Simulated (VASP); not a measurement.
# HfO2: single point with PBE

The system is HfO2.

```
Hf O
1.0
     3.55802    0.00000    0.00000
     0.00000    3.55802    0.00000
     0.00000    0.00000    5.17186
Hf O
2 4
Direct
  0.50000 0.50000 0.50000
  0.00000 0.00000 0.00000
  0.00000 0.50000 0.69721
  0.50000 0.00000 0.80279
  0.50000 0.00000 0.30279
  0.00000 0.50000 0.19721
```

```
Program             : VASP 6.6.1
Task                : single point
Functional          : PBE
Potentials or basis : VASP PAW PBE potentials, release 64 (Hf_pv, O)
Cutoff              : 600 eV
k mesh              : 6 × 6 × 4
Occupations         : gaussian, width 0.01 eV
Spin                : no spin polarisation
```

```json
{"Pressure": "6.3 GPa", "Largest force": "0.098 eV/Å", "Band gap on the k mesh": "4.76 eV (least direct gap 4.84 eV)"}
```

Forces in eV/Å, atoms in the order of the input:
```
Hf   0.000  0.000  0.000
Hf   0.000  0.000  0.000
O    0.000  0.000  0.098
O    0.000  0.000 -0.098
O    0.000  0.000 -0.098
O    0.000  0.000  0.098
```

Stress tensor (GPa, compression positive):
```
6.53 0.00 0.00
0.00 6.53 0.00
0.00 0.00 5.74
```

Levels at points of the mesh, in eV from the valence-band top:
```csv
k point,band 18,band 19,band 20,band 21,band 22,band 23,band 24,band 25,band 26,band 27
"(0.00, 0.00, 0.00)",-1.30,-0.69,-0.12,-0.08,-0.08,4.76,4.76,6.01,6.21,6.55
"(0.50, 0.00, 0.00)",-2.18,-1.44,-1.44,-0.13,-0.13,5.16,5.16,6.18,6.18,7.53
"(0.50, 0.50, 0.00)",-1.06,-0.79,-0.79,-0.54,-0.54,5.80,5.80,6.17,6.17,7.33
"(0.00, 0.00, 0.50)",-2.74,-0.62,-0.62,0.00,0.00,5.41,5.41,5.73,5.73,8.75
"(0.50, 0.00, 0.50)",-1.91,-1.39,-1.39,-0.95,-0.95,5.29,5.29,5.66,5.66,7.56
"(0.50, 0.50, 0.50)",-1.91,-1.42,-1.42,-0.05,-0.05,6.00,6.00,6.34,6.34,7.46
```

Run time: 55 s on 1 thread of Intel Xeon 8481C, on a shared host, peak memory 0.21 GiB.

Caveat: the cell stands under pressure; spin-orbit coupling is left out, which moves the levels of the heavy elements. A k mesh can miss the band edges.
